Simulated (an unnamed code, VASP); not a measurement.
**Two plane-wave programs on SnMo**

```xyz
2
Lattice="0.0000 2.7479 2.7479 2.7479 0.0000 2.7479 2.7479 2.7479 0.0000" Properties=species:S:1:pos:R:3 pbc="T T T"
Sn    2.7479    2.7479    2.7479
Mo    0.0000    0.0000    0.0000
```

Alike in both runs: task single point; functional r2SCAN; k mesh 6 × 6 × 6; no spin polarisation.

|  | VASP | unnamed code |
| --- | --- | --- |
| version | VASP 6.6.1 | unnamed code |
| potentials or method | VASP PAW PBE potentials, release 64 (Sn_d, Mo_sv), cutoff 550 eV | PAW plane waves |
| occupations | tetrahedron | tetrahedron-uncorrected |
| valence electrons in the cell | 28 | 28 |

|  | VASP | unnamed code | unnamed code less VASP |
| --- | --- | --- | --- |
| gap on the k mesh at the Fermi level (eV) | none | none | - |
| pressure (GPa) | 0.3 | -0.1 | -0.38 |

VASP's potentials were made for PBE, not for r2SCAN. A gap of «none» marks a metal or a gap that the smearing closes. The unnamed code's warnings: band table not solved further.

Cost of the runs:

|  | VASP | unnamed code |
| --- | --- | --- |
| wall time | not given | 2.9 s |
| run on | 1 core | 1 thread |
| processor | Intel Xeon Platinum 8488C (Sapphire Rapids) | Intel Xeon Platinum 8259CL (Skylake/Cascade Lake) |
| launch command | `mpirun -np 1 vasp_std > vasp.out` | `dft run input.yaml --threads 1 --pin off --max-ram 2560MiB --backend cpu --events-out ev --progress --plain --runs-dir out` |

Each time is that of a single run on a host shared with other jobs, which can slow it. A run may also have computed things that aren't shown. The unnamed code was a development build.
